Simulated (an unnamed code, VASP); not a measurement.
# One calculation of TaMo2C3, two programs

```xyz
6
Lattice="2.9531 0.0000 0.0000 -1.4765 2.5574 0.0000 0.0000 0.0000 8.5673" Properties=species:S:1:pos:R:3 pbc="T T T"
Ta    0.0000    0.0000    0.0000
Mo    0.0000    0.0000    2.8742
Mo    0.0000    0.0000    5.6932
C     0.0000    1.7050    1.5027
C     0.0000    1.7050    7.0647
C     0.0000    1.7050    4.2837
```

Alike in both runs: task relaxation of cell and atoms; functional PBE; k mesh 12 × 12 × 4; occupations gaussian, width 0.1 eV; no spin polarisation.

|  | VASP | unnamed code |
| --- | --- | --- |
| version | VASP 6.6.1 | unnamed code |
| potentials or method | VASP PAW PBE potentials, release 64 (Ta_pv, Mo_sv, C) | scalar-relativistic, plane waves, PAW |
| plane-wave cutoff (eV) | 600 | 420 |
| valence electrons in the cell | 51 | 53 |

The unnamed code gave:

```
gap on the k mesh at the Fermi level, each at its own relaxed structure (eV)  : none
relaxed volume (Å³/atom)                                                      : 10.78
relaxed length of the cell vector where the two differ most in proportion (Å) : 8.547
```

Question: Which values does VASP return?

Answer: gap on the k mesh at the Fermi level, each at its own relaxed structure (eV): none; relaxed volume (Å³/atom): 10.80; relaxed length of the cell vector where the two differ most in proportion (Å): 8.552.

A gap of «none» marks a metal or a gap that the smearing closes. VASP's potentials hold 51 valence electrons a cell and the unnamed code's 53, so a difference there can come from the potentials and not from the codes.

Spin-orbit coupling is off throughout.

Run times:

- unnamed code: 71 s of wall time on 1 thread of an Intel Xeon Platinum 8259CL (Skylake/Cascade Lake), started by `dft run input.yaml --threads 1 --pin off --max-ram 2560MiB --backend cpu --events-out ev --progress --plain --runs-dir out`.

Each time is that of a single run on a host shared with other jobs, which can slow it. The unnamed code's time covers its whole relaxation, of 5 steps. The unnamed code was a development build.
